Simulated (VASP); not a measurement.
# C (Fd-3m) in VASP: single point with r2SCAN+rVV10

Aim: the single point of C with r2SCAN+rVV10.

Everything below comes from runs of VASP 6.6.1. Logs are shortened: lines on timing, memory, paths and dates and some standing lists are left out, and cuts for length are marked.

### 1 The cell of the first run

The structure is cubic, space group Fd-3m (No. 227). Conventional cell: a = 3.558 Å, b = 3.558 Å, c = 3.558 Å, α = 90.00°, β = 90.00°, γ = 90.00°. Within 2.1 Å of C (site symmetry -43m) lie 4 C at 1.54 Å.

### 2 Single point, r2SCAN+rVV10

File POSCAR:

```
C
1.0
    0.0000000000      1.7789244151      1.7789244151
    1.7789244151      0.0000000000      1.7789244151
    1.7789244151      1.7789244151      0.0000000000
C
2
Direct
    0.0000000000      0.0000000000      0.0000000000
    0.2500000000      0.2500000000      0.2500000000
```

File INCAR.step1:

```
ALGO = Normal
EDIFF = 1E-5
ENCUT = 660
GGA = PE
GGA_COMPAT = False
ISMEAR = 0
LASPH = True
LCHARG = False
LREAL = False
LWAVE = True
NBANDS = 11
NELM = 120
PREC = Accurate
SIGMA = 0.02
```

File INCAR.step2:

```
ALGO = Normal
BPARAM = 11.95
CPARAM = 0.0093
EDIFF = 1E-6
ENCUT = 660
GGA_COMPAT = False
ISIF = 2
ISMEAR = 0
ISTART = 1
IVDW_NL = 2
LASPH = True
LCHARG = True
LELF = True
LMIXTAU = True
LREAL = False
LUSE_VDW = True
LVHAR = True
LWAVE = False
METAGGA = R2SCAN
NBANDS = 11
NELM = 120
PREC = Accurate
SIGMA = 0.02
```

File KPOINTS:

```
k-points
0
Gamma
  12 12 12
```

Potentials or basis: VASP PAW PBE potentials, release 64 (C).

The run is started by

```bash
> cat potpaw_PBE.64/C/POTCAR > POTCAR
> cp INCAR.step1 INCAR
> mpirun -np 1 vasp_std > vasp.out
> cp INCAR.step2 INCAR
> mpirun -np 1 vasp_std > vasp.out
```

OUTCAR:

```text
BPARAM = 11.95
   EDIFF = 1E-6
   ENCUT = 660
   ISIF = 2
   ISMEAR = 0
   ISTART = 1
   IVDW_NL = 2
   LASPH = True
   LREAL = False
   METAGGA = R2SCAN
   NELM = 120
   PREC = Accurate

 ion  position               nearest neighbor table
   1  0.000  0.000  0.000-   2 1.54   2 1.54   2 1.54   2 1.54
   2  0.250  0.250  0.250-   1 1.54   1 1.54   1 1.54   1 1.54

  LATTYP: Found a face centered cubic cell.
 ALAT       =     3.5578488302

  Lattice vectors:

 A1 = (   0.0000000000,   1.7789244151,   1.7789244151)
 A2 = (   1.7789244151,   0.0000000000,   1.7789244151)
 A3 = (   1.7789244151,   1.7789244151,   0.0000000000)

Analysis of symmetry for initial positions (statically):
=====================================================================
 Subroutine PRICEL returns:
 Original cell was already a primitive cell.

 Routine SETGRP: Setting up the symmetry group for a
 face centered cubic supercell.

 Subroutine GETGRP returns: Found 48 space group operations
 (whereof 24 operations were pure point group operations)
 out of a pool of 48 trial point group operations.

The static configuration has the point symmetry T_d .
 The point group associated with its full space group is O_h .

Analysis of symmetry for dynamics (positions and initial velocities):
=====================================================================
 Subroutine PRICEL returns:
 Original cell was already a primitive cell.

 Routine SETGRP: Setting up the symmetry group for a
 face centered cubic supercell.

 Subroutine GETGRP returns: Found 48 space group operations
 (whereof 24 operations were pure point group operations)
 out of a pool of 48 trial point group operations.

The dynamic configuration has the point symmetry T_d .
 The point group associated with its full space group is O_h .

 Subroutine INISYM returns: Found 48 space group operations
 (whereof 24 operations are pure point group operations),
 and found     1 'primitive' translations

----------------------------------------------------------------------------------------

                                     Primitive cell

  volume of cell :      11.2591

  direct lattice vectors                    reciprocal lattice vectors
     0.000000000  1.778924415  1.778924415    -0.281068715  0.281068715  0.281068715
     1.778924415  0.000000000  1.778924415     0.281068715 -0.281068715  0.281068715
     1.778924415  1.778924415  0.000000000     0.281068715  0.281068715 -0.281068715

  length of vectors
     2.515779034  2.515779034  2.515779034     0.486825295  0.486825295  0.486825295

  position of ions in fractional coordinates (direct lattice)
     0.000000000  0.000000000  0.000000000
     0.250000000  0.250000000  0.250000000

  ion indices of the primitive-cell ions
   primitive index   ion index
                 1           1
                 2           2

----------------------------------------------------------------------------------------

 KPOINTS: k-points

Automatic generation of k-mesh.
 Grid dimensions read from file:
 generate k-points for:   12   12   12

 Generating k-lattice:

  Cartesian coordinates                     Fractional coordinates (reciprocal lattice)
    -0.023422393  0.023422393  0.023422393     0.083333333  0.000000000  0.000000000
     0.023422393 -0.023422393  0.023422393     0.000000000  0.083333333  0.000000000
     0.023422393  0.023422393 -0.023422393     0.000000000  0.000000000  0.083333333

  Length of vectors
     0.040568775  0.040568775  0.040568775

  Shift w.r.t. Gamma in fractional coordinates (k-lattice)
     0.000000000  0.000000000  0.000000000

 Subroutine IBZKPT returns following result:
 ===========================================

 Found     72 irreducible k-points:

 Following reciprocal coordinates:
            Coordinates               Weight
  0.000000  0.000000  0.000000      1.000000
  0.083333  0.000000  0.000000      8.000000
  0.166667  0.000000  0.000000      8.000000
  0.250000  0.000000  0.000000      8.000000
  0.333333  0.000000  0.000000      8.000000
  0.416667  0.000000  0.000000      8.000000
[... 16 lines left out ...]
  0.500000  0.166667  0.000000     24.000000
 -0.416667  0.166667  0.000000     24.000000
 [... further k-points ...]
   k-points           NKPTS =     72   k-points in BZ     NKDIM =     72   number of bands    NBANDS=     11
   number of dos      NEDOS =    301   number of ions     NIONS =      2
   total plane-waves  NPLWV =  13824
   dimension x,y,z NGX =    24 NGY =   24 NGZ =   24
   dimension x,y,z NGXF=    48 NGYF=   48 NGZF=   48
   ions per type =               2
   NGX,Y,Z   is equivalent  to a cutoff of  15.86, 15.86, 15.86 a.u.
   NGXF,Y,Z  is equivalent  to a cutoff of  31.72, 31.72, 31.72 a.u.
 SYSTEM =  unknown system
   PREC   = accura    normal or accurate (medium, high low for compatibility)
   ISTART =      1    job   : 0-new  1-cont  2-samecut
   ICHARG =      0    charge: 1-file 2-atom 10-const
   ISPIN  =      1    spin polarized calculation?
   LNONCOLLINEAR =      F non collinear calculations
   LSORBIT =      F    spin-orbit coupling
   LASPH  =      T    aspherical Exc in radial PAW
   ENCUT  =  660.0 eV  48.51 Ry    6.96 a.u.   5.27  5.27  5.27*2*pi/ulx,y,z
   NELM   =    120;   NELMIN=  2; NELMDL=  0     # of ELM steps
   EDIFF  = 0.1E-05   stopping-criterion for ELM
   LREAL  =      F    real-space projection
   EDIFFG = 0.1E-04   stopping-criterion for IOM
   NSW    =      0    number of steps for IOM
   IBRION =     -1    ionic relax: 0-MD 1-quasi-New 2-CG
   NFREE  =      0    steps in history (QN), initial steepest desc. (CG)
   ISIF   =      2    stress and relaxation
   ISYM   =      2    0-nonsym 1-usesym 2-fastsym
   POTIM  = 0.5000    time-step for ionic-motion
   TEBEG  =    0.0;   TEEND  =   0.0 temperature during run
   PSTRESS=    0.0 pullay stress
   NELECT =       8.0000    total number of electrons
   NUPDOWN=      -1.0000    fix difference up-down
   EMIN   =  10.00;   EMAX   =-10.00  energy-range for DOS
   EFERMI =   0.00;   METHOD = LEGACY
   ISMEAR =     0;   SIGMA  =   0.02  broadening in eV -4-tet -1-fermi 0-gaus
   EFERMI_NEDOS =   21; number of points for ismear=-14 and -15
   IALGO  =     38    algorithm
   IMIX   =      4    mixing-type and parameters
     AMIX     =   0.40;   BMIX     =  1.00
     AMIX_MAG =   1.60;   BMIX_MAG =  1.00
  volume/ion in A,a.u.               =       5.63        37.99
  Fermi-wavevector in a.u.,A,eV,Ry     =   1.460845  2.760596 29.035741  2.134067
  Thomas-Fermi vector in A             =   2.577246
   LORBIT       =      0    0 simple, 1 ext, 2 COOP (PROOUT), +10 PAW based schemes
   METAGGA = R2SCAN    functional components
   LHFCALC =     F    Hartree Fock is set to
   AEXX    =    0.0000 exact exchange contribution
   IVDW_NL    =     2    kernel type
   BPARAM     =11.9500
   IVDW    =     0    specifies the selected vdW correction
   LEPSILON=     F    determine dielectric tensor
   LRPA    =     F    only Hartree local field effects (RPA)
 non-spin polarized calculation
 Gauss-broadening in eV      SIGMA  =   0.02
  energy-cutoff  :      660.00
  volume of cell :       11.26
 maximum number of plane-waves:       448
 NGX is ok and might be reduce to    24

 number of electron       8.0000000 magnetization

 Free energy of the ion-electron system (eV)
  ---------------------------------------------------
  ext. energy  EPLUGINS =         0.00000000
  ---------------------------------------------------
  free energy    TOTEN  =       -19.59290027 eV

  energy without entropy =      -19.59290027  energy(sigma->0) =      -19.59290027

 E-fermi :   9.9670     XC(G=0): -14.3300

 val. band max:        9.8252286760   @ k =   0.0000   0.0000   0.0000
 cond. band min:      14.1591820040   @ k =   0.3333   0.3333   0.0000
 fundamental gap:      4.3339533279
 Fermi energy:         9.9670331888

 k-point     1 :       0.0000    0.0000    0.0000
  band No.  band energies     occupation
      1     -12.9888      2.00000
      2       9.8252      2.00000
      3       9.8252      2.00000
      4       9.8252      2.00000
      5      15.6750      0.00000
      6      15.6750      0.00000
      7      15.6750      0.00000
      8      23.8138      0.00000
      9      30.2437      0.00000
     10      37.2849      0.00000
     11      37.2849      0.00000

 k-point     2 :       0.0833    0.0000    0.0000
  band No.  band energies     occupation
      1     -12.7871      2.00000
      2       8.4988      2.00000
      3       9.4769      2.00000
      4       9.4769      2.00000
      5      16.1315      0.00000
      6      16.1315      0.00000
      7      16.4516      0.00000
      8      24.0112      0.00000
      9      30.5905      0.00000
     10      35.2039      0.00000
     11      35.2039      0.00000

 k-point     3 :       0.1667    0.0000    0.0000
  band No.  band energies     occupation
      1     -12.1838      2.00000
      2       5.7890      2.00000
      3       8.7242      2.00000
      4       8.7242      2.00000
      5      17.1190      0.00000
      6      17.1190      0.00000
      7      17.6049      0.00000
      8      24.5778      0.00000
      9      31.3145      0.00000
     10      33.5525      0.00000
     11      33.5525      0.00000
[... 267 lines left out ...]
 k-point    23 :       0.5000    0.1667    0.0000
  band No.  band energies     occupation
      1      -6.9753      2.00000
      2      -2.9372      2.00000
      3       4.4832      2.00000
      4       5.5856      2.00000
      5      17.2750      0.00000
      6      21.1597      0.00000
      7      21.6533      0.00000
      8      24.9992      0.00000
      9      31.1890      0.00000
     10      35.1257      0.00000
     11      37.7489      0.00000

 k-point    24 :      -0.4167    0.1667    0.0000
  band No.  band energies     occupation
      1      -6.5429      2.00000
      2      -3.4612      2.00000
      3       3.9688      2.00000
      4       5.9878      2.00000
      5      17.7388      0.00000
      6      20.6295      0.00000
      7      21.6278      0.00000
      8      26.2821      0.00000
      9      30.4232      0.00000
     10      35.1486      0.00000
     11      35.9295      0.00000

 [... further k-points ...]

------------------------ aborting loop because EDIFF is reached ----------------------------------------

  FORCE on cell =-STRESS in cart. coord.  units (eV):
  Direction    XX          YY          ZZ          XY          YZ          ZX
  --------------------------------------------------------------------------------------
  -------------------------------------------------------------------------------------
  Total        0.0118079      0.0118079      0.0118079      0.0000000     -0.0000000      0.0000000
  in kB        1.6802770      1.6802770      1.6802770      0.0000000     -0.0000000      0.0000000
  external PRESSURE =       1.6802770 kB  Pullay stress =       0.0000000 kB

 VOLUME and BASIS-vectors are now :
 -----------------------------------------------------------------------------
  energy-cutoff  :      660.00
  volume of cell :       11.26
      direct lattice vectors                 reciprocal lattice vectors
     0.000000000  1.778924415  1.778924415    -0.281068715  0.281068715  0.281068715
     1.778924415  0.000000000  1.778924415     0.281068715 -0.281068715  0.281068715
     1.778924415  1.778924415  0.000000000     0.281068715  0.281068715 -0.281068715

 POSITION                                       TOTAL-FORCE (eV/Angst)
 -----------------------------------------------------------------------------------
      0.00000      0.00000      0.00000         0.000000     -0.000000     -0.000000
      0.88946      0.88946      0.88946        -0.000000      0.000000      0.000000
 -----------------------------------------------------------------------------------
    total drift:                               -0.000000      0.000000      0.000000

  FREE ENERGIE OF THE ION-ELECTRON SYSTEM (eV)
  ---------------------------------------------------
  free  energy   TOTEN  =       -19.5929002688 eV

  energy  without entropy=      -19.5929002688  energy(sigma->0) =      -19.59290027
```

Wall time 83 s (1 thread of Intel Xeon (Emerald Rapids), shared host); peak memory 0.21 GiB.

Results:

* Free energy: -19.5929 eV
* Pressure: 0.2 GPa
* Band gap on the k mesh: 4.33 eV (least direct gap 5.85 eV)

Levels at points of the mesh, in eV from the valence-band top:
| k point | band 2 | band 3 | band 4 | band 5 | band 6 | band 7 |
| --- | --- | --- | --- | --- | --- | --- |
| (0.00, 0.00, 0.00) | 0.00 | 0.00 | 0.00 | 5.85 | 5.85 | 5.85 |
| (0.50, 0.00, 0.00) | -14.15 | -3.00 | -3.00 | 8.90 | 8.90 | 9.22 |
| (0.50, 0.50, 0.00) | -13.65 | -6.71 | -6.71 | 4.98 | 4.98 | 17.99 |

Caveat: the PAW data sets were made with another functional, which shifts forces and pressure a little. A k mesh can miss the band edges.
